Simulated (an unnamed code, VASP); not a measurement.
## One calculation of Ca2SeO, two programs

The input INCAR:

```
SYSTEM = Ca2SeO
  PREC = Accurate
  ENCUT = 520
  EDIFF = 1E-6
  ISMEAR = -1
  SIGMA = 0.02
  LREAL = .FALSE.
  LASPH = .TRUE.
  NELM = 80
  ALGO = Normal
  ISIF = 2
  LWAVE = .FALSE.
  LCHARG = .FALSE.
  GGA = PE
  NBANDS = 24
```

Contents of KPOINTS:

```
regular mesh
0
G
  6 6 6
  0 0 0
```

The input POSCAR:

```
Ca2SeO
1.0
    3.8385972171      0.0000000000      0.0000000000
    0.0000000000      3.8385972171      0.0000000000
    0.0000000000      0.0000000000      5.4944501835
O Ca Se
1 2 1
Direct
    0.0000000000      0.0000000000      0.0000000000
    0.0000000000      0.0000000000      0.5000000000
    0.5000000000      0.5000000000      0.0000000000
    0.5000000000      0.5000000000      0.5000000000
```

Input for the unnamed code:

```yaml
crystal:
  lattice:
    - [3.8385972171, 0.0, 0.0]
    - [0.0, 3.8385972171, 0.0]
    - [0.0, 0.0, 5.4944501835]
  atoms:
    - { symbol: O, position: [0.0, 0.0, 0.0] }
    - { symbol: Ca, position: [0.0, 0.0, 0.5] }
    - { symbol: Se, position: [0.5, 0.5, 0.5] }
    - { symbol: Ca, position: [0.5, 0.5, 0.0] }
kpoints:
  mp_grid: { grid: [6, 6, 6] }
  band_path:
    path:
      - [0.0, 0.0, 0.0]
      - [0.0, 0.5, 0.0]
      - [0.5, 0.5, 0.0]
      - [0.0, 0.0, 0.5]
      - [0.0, 0.5, 0.5]
      - [0.5, 0.5, 0.5]
    npoints: 1
hamiltonian:
  xc: pbe
scf:
  occupations: { method: fermi_dirac, width: 0.02 }
  n_extra_bands: 5
output:
  forces: true
  stress: true
  eigenvalues: true
```

Change from the starting cell: biaxial_xy strain -1.1%.

Alike in both runs: task single point; functional PBE; k mesh 6 × 6 × 6; occupations fermi-dirac, width 0.02 eV; no spin polarisation.

```csv
,VASP,unnamed code
version,VASP 6.6.1,unnamed code
potentials or method,"VASP PAW PBE potentials, release 64 (O, Ca_sv, Se)","plane waves, PAW"
plane-wave cutoff (eV),520,420
valence electrons in the cell,32,42
```

The unnamed code gave:

```
gap on the k mesh at the Fermi level (eV) : 2.02
pressure (GPa)                            : 2.6
```

**Question.** What did VASP give for the same quantities?

**Answer.** gap on the k mesh at the Fermi level (eV): 2.01; pressure (GPa): 2.9.

VASP's potentials hold 32 valence electrons a cell and the unnamed code's 42, so a difference there can come from the potentials and not from the codes.

Run times:

- unnamed code: 2.9 s of wall time on 4 threads of an Arm Neoverse N1, started by `dft run input.yaml --threads 4 --pin off --max-ram 3686MiB --backend cpu --events-out ev --progress --plain --runs-dir out`.

Each run was timed once on a shared host, so it is rough. A run may also have computed things that aren't shown. The unnamed code was a development build. These times show the scale of the cost.
